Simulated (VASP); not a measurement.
# Rh (Fm-3m) in VASP: elastic constants with LDA

Aim: the elastic constants of Rh with LDA.

All numbers are computed with VASP 6.6.1; they aren't measurements. Logs are shortened: lines on timing, memory, paths and dates and some standing lists are left out, and cuts for length are marked.

**1. The cell of the first run**

It takes space group Fm-3m (No. 225, cubic). Conventional cell: a = 3.755 Å, b = 3.755 Å, c = 3.755 Å, α = 90.00°, β = 90.00°, γ = 90.00°. Within 3.5 Å of Rh (site symmetry m-3m) lie 12 Rh at 2.65 Å.

**2. Elastic constants, LDA**

The input, INCAR:

```
PREC = Accurate
ENCUT = 600
EDIFF = 1E-8
ISMEAR = -1
SIGMA = 0.08
LREAL = F
LASPH = T
NELM = 80
ALGO = Normal
ISIF = 3
LWAVE = F
LCHARG = T
NBANDS = 14
IBRION = 6
NFREE = 2
POTIM = 0.015
NSW = 1
```

The input, KPOINTS:

```
Automatic mesh
0
Gamma
  24 24 24
```

The input, POSCAR:

```
Rh
1.0
    0.0000000000      1.8773110582      1.8773110582
    1.8773110582      0.0000000000      1.8773110582
    1.8773110582      1.8773110582      0.0000000000
Rh
1
Direct
    0.0000000000      0.0000000000      0.0000000000
```

Potentials or basis: VASP PAW LDA potentials, release 64 (Rh_pv).

Command:

```bash
$ cat potpaw_LDA.64/Rh_pv/POTCAR > POTCAR
$ mpirun -np 1 vasp_std > vasp.out
```

OUTCAR:

```text
PREC = Accurate
   ENCUT = 600
   EDIFF = 1E-8
   ISMEAR = -1
   LREAL = F
   LASPH = T
   NELM = 80
   ISIF = 3
   IBRION = 6
   NFREE = 2
   POTIM = 0.015
   NSW = 1

 ion  position               nearest neighbor table
   1  0.000  0.000  0.000-

  LATTYP: Found a face centered cubic cell.
 ALAT       =     3.7546221164

  Lattice vectors:

 A1 = (   0.0000000000,   1.8773110582,   1.8773110582)
 A2 = (   1.8773110582,   0.0000000000,   1.8773110582)
 A3 = (   1.8773110582,   1.8773110582,   0.0000000000)

Analysis of symmetry for initial positions (statically):
=====================================================================
 Subroutine PRICEL returns:
 Original cell was already a primitive cell.

 Routine SETGRP: Setting up the symmetry group for a
 face centered cubic supercell.

 Subroutine GETGRP returns: Found 48 space group operations
 (whereof 48 operations were pure point group operations)
 out of a pool of 48 trial point group operations.

The static configuration has the point symmetry O_h .

Analysis of symmetry for dynamics (positions and initial velocities):
=====================================================================
 Subroutine PRICEL returns:
 Original cell was already a primitive cell.

 Routine SETGRP: Setting up the symmetry group for a
 face centered cubic supercell.

 Subroutine GETGRP returns: Found 48 space group operations
 (whereof 48 operations were pure point group operations)
 out of a pool of 48 trial point group operations.

The dynamic configuration has the point symmetry O_h .

 Subroutine INISYM returns: Found 48 space group operations
 (whereof 48 operations are pure point group operations),
 and found     1 'primitive' translations

----------------------------------------------------------------------------------------

                                     Primitive cell

  volume of cell :      13.2324

  direct lattice vectors                    reciprocal lattice vectors
     0.000000000  1.877311058  1.877311058    -0.266338387  0.266338387  0.266338387
     1.877311058  0.000000000  1.877311058     0.266338387 -0.266338387  0.266338387
     1.877311058  1.877311058  0.000000000     0.266338387  0.266338387 -0.266338387

  length of vectors
     2.654918759  2.654918759  2.654918759     0.461311619  0.461311619  0.461311619

  position of ions in fractional coordinates (direct lattice)
     0.000000000  0.000000000  0.000000000

  ion indices of the primitive-cell ions
   primitive index   ion index
                 1           1

----------------------------------------------------------------------------------------

 KPOINTS: Automatic mesh

Automatic generation of k-mesh.
 Grid dimensions read from file:
 generate k-points for:   24   24   24

 Generating k-lattice:

  Cartesian coordinates                     Fractional coordinates (reciprocal lattice)
    -0.011097433  0.011097433  0.011097433     0.041666667  0.000000000  0.000000000
     0.011097433 -0.011097433  0.011097433     0.000000000  0.041666667  0.000000000
     0.011097433  0.011097433 -0.011097433     0.000000000  0.000000000  0.041666667

  Length of vectors
[... 100 lines left out ...]
  ext. energy  EPLUGINS =         0.00000000
  ---------------------------------------------------
  free energy    TOTEN  =        -8.69660830 eV

  energy without entropy =       -8.67115501  energy(sigma->0) =       -8.68388165

------------------------ aborting loop because EDIFF is reached ----------------------------------------

  FORCE on cell =-STRESS in cart. coord.  units (eV):
  Direction    XX          YY          ZZ          XY          YZ          ZX
  --------------------------------------------------------------------------------------
  -------------------------------------------------------------------------------------
  Total        0.0629612      0.0629612      0.0629612      0.0000000      0.0000000      0.0000000
  in kB        7.6233307      7.6233307      7.6233307      0.0000000      0.0000000      0.0000000
  external PRESSURE =       7.6233307 kB  Pullay stress =       0.0000000 kB
[... 86 lines left out ...]
  FREE ENERGIE OF THE ION-ELECTRON SYSTEM (eV)
  ---------------------------------------------------
  free  energy   TOTEN  =        -8.6908263157 eV

  energy  without entropy=       -8.6660682054  energy(sigma->0) =       -8.67844726

[... ionic steps 4 to 12 ...]

--------------------------------------- Ionic step       13  -------------------------------------------

 number of electron      15.0000001 magnetization

------------------------ aborting loop because EDIFF is reached ----------------------------------------
[... 65 lines left out ...]
--------------------------------------- Ionic step       15  -------------------------------------------

 number of electron      15.0000001 magnetization

 Free energy of the ion-electron system (eV)
  ---------------------------------------------------
  ext. energy  EPLUGINS =         0.00000000
  ---------------------------------------------------
  free energy    TOTEN  =        -8.69660812 eV

  energy without entropy =       -8.67115484  energy(sigma->0) =       -8.68388148

 E-fermi :  12.4264     XC(G=0): -14.5971

 val. band max:       12.4243756739   @ k =  -0.4167   0.4583   0.0833
 cond. band min:      12.4290760836   @ k =   0.4167   0.3750   0.0000
 fundamental gap:      0.0047004097
 Fermi energy:        12.4263813294

 k-point     1 :       0.0000    0.0000    0.0000
  band No.  band energies     occupation
      1     -33.8007      2.00000
      2     -33.8007      2.00000
      3     -33.8007      2.00000
      4       4.1189      2.00000
      5       9.1322      2.00000
      6       9.1322      2.00000
      7       9.1322      2.00000
      8      11.3890      2.00000
      9      11.3890      2.00000
     10      28.3433      0.00000
     11      32.6717      0.00000
     12      33.9693      0.00000
     13      33.9693      0.00000
     14      33.9693      0.00000
[... 377 lines left out ...]
      1     -34.6223      2.00000
      2     -33.9206      2.00000
      3     -33.9201      2.00000
      4       6.0198      2.00000
      5       9.0344      2.00000
      6       9.1504      2.00000
      7      11.9415      1.99534
      8      13.0144      0.00128
      9      13.5706      0.00000
     10      22.0015      0.00000
     11      28.1277      0.00000
     12      32.6731      0.00000
     13      33.9168      0.00000
     14      34.2087      0.00000

 [... further k-points ...]

------------------------ aborting loop because EDIFF is reached ----------------------------------------

  FORCE on cell =-STRESS in cart. coord.  units (eV):
  Direction    XX          YY          ZZ          XY          YZ          ZX
  --------------------------------------------------------------------------------------
  -------------------------------------------------------------------------------------
  Total        0.0629315      0.0629315      0.0629315      0.0000000     -0.0000000      0.0000000
  in kB        7.6197412      7.6197412      7.6197412      0.0000000     -0.0000000      0.0000000
  external PRESSURE =       7.6197412 kB  Pullay stress =       0.0000000 kB
[... 16 lines left out ...]
  FREE ENERGIE OF THE ION-ELECTRON SYSTEM (eV)
  ---------------------------------------------------
  free  energy   TOTEN  =        -8.6966081245 eV

  energy  without entropy=       -8.6711548379  energy(sigma->0) =       -8.68388148

 INTERNAL STRAIN TENSORS FROM STRAINED CELLS
 ============================================

 INTERNAL STRAIN TENSOR FOR ION    1 for displacements in x,y,z  (eV/Angst):
          X           Y           Z          XY          YZ          ZX
  --------------------------------------------------------------------------------
  x     0.00000    -0.00000     0.00000     0.00000     0.00000     0.00000
  y     0.00000    -0.00000    -0.00000     0.00000     0.00000     0.00000
  z    -0.00000    -0.00000     0.00000     0.00000    -0.00000     0.00000

 INTERNAL STRAIN TENSORS FROM DISPLACED ATOMS
 ============================================

 INTERNAL STRAIN TENSOR FOR ION    1 for displacements in x,y,z  (eV/Angst):
          X           Y           Z          XY          YZ          ZX
  --------------------------------------------------------------------------------
  x     0.00000     0.00000     0.00000     0.00000     0.00000     0.00000
  y     0.00000     0.00000     0.00000     0.00000     0.00000     0.00000
  z     0.00000     0.00000     0.00000     0.00000     0.00000     0.00000

 Eigenvectors and eigenvalues of the dynamical matrix
 ----------------------------------------------------

   1 f  =    0.000000 THz     0.000000 2PiTHz    0.000000 cm-1     0.000000 meV
             X         Y         Z           dx          dy          dz
      0.000000  0.000000  0.000000     0.857493   -0.514496    0.000000

   2 f  =    0.000000 THz     0.000000 2PiTHz    0.000000 cm-1     0.000000 meV
             X         Y         Z           dx          dy          dz
      0.000000  0.000000  0.000000    -0.514496   -0.857493    0.000000

   3 f  =    0.000000 THz     0.000000 2PiTHz    0.000000 cm-1     0.000000 meV
             X         Y         Z           dx          dy          dz
      0.000000  0.000000  0.000000     0.000000    0.000000    1.000000

--------------------------------------------------------------------------------------------------------

 ELASTIC MODULI CONTR FROM IONIC RELAXATION (kBar)
 Direction    XX          YY          ZZ          XY          YZ          ZX
 --------------------------------------------------------------------------------
 XX           0.0000      0.0000      0.0000      0.0000      0.0000      0.0000
 YY           0.0000      0.0000      0.0000      0.0000      0.0000      0.0000
 ZZ           0.0000      0.0000      0.0000      0.0000      0.0000      0.0000
 XY           0.0000      0.0000      0.0000      0.0000      0.0000      0.0000
 YZ           0.0000      0.0000      0.0000      0.0000      0.0000      0.0000
 ZX           0.0000      0.0000      0.0000      0.0000      0.0000      0.0000
 --------------------------------------------------------------------------------

 TOTAL ELASTIC MODULI (kBar)
 Direction    XX          YY          ZZ          XY          YZ          ZX
 --------------------------------------------------------------------------------
 XX        5034.5141   2274.2876   2274.2876     -0.0000      0.0000     -0.0000
 YY        2274.2876   5034.5141   2274.2876      0.0000      0.0000     -0.0000
 ZZ        2274.2876   2274.2876   5034.5141      0.0000      0.0000      0.0000
 XY          -0.0000      0.0000      0.0000   2238.5399      0.0000     -0.0000
 YZ           0.0000      0.0000      0.0000      0.0000   2238.5399      0.0000
 ZX          -0.0000     -0.0000      0.0000     -0.0000      0.0000   2238.5399
 --------------------------------------------------------------------------------
```

Wall time 1.7 h (1 thread of Intel Xeon 8259CL, shared host); peak memory 1.3 GiB.

What came out:

```yaml
Elastic_constants_C11_C12_C44: 503, 227, 224 GPa
Voigt_bulk_modulus: 319 GPa
```

Elastic tensor in Voigt notation (GPa, in the Cartesian axes of the cell as first typed):
```
503 227 227   0   0   0
227 503 227   0   0   0
227 227 503   0   0   0
  0   0   0 224   0   0
  0   0   0   0 224   0
  0   0   0   0   0 224
```

Clamped-ion elastic tensor (GPa):
```
503 227 227   0   0   0
227 503 227   0   0   0
227 227 503   0   0   0
  0   0   0 224   0   0
  0   0   0   0 224   0
  0   0   0   0   0 224
```
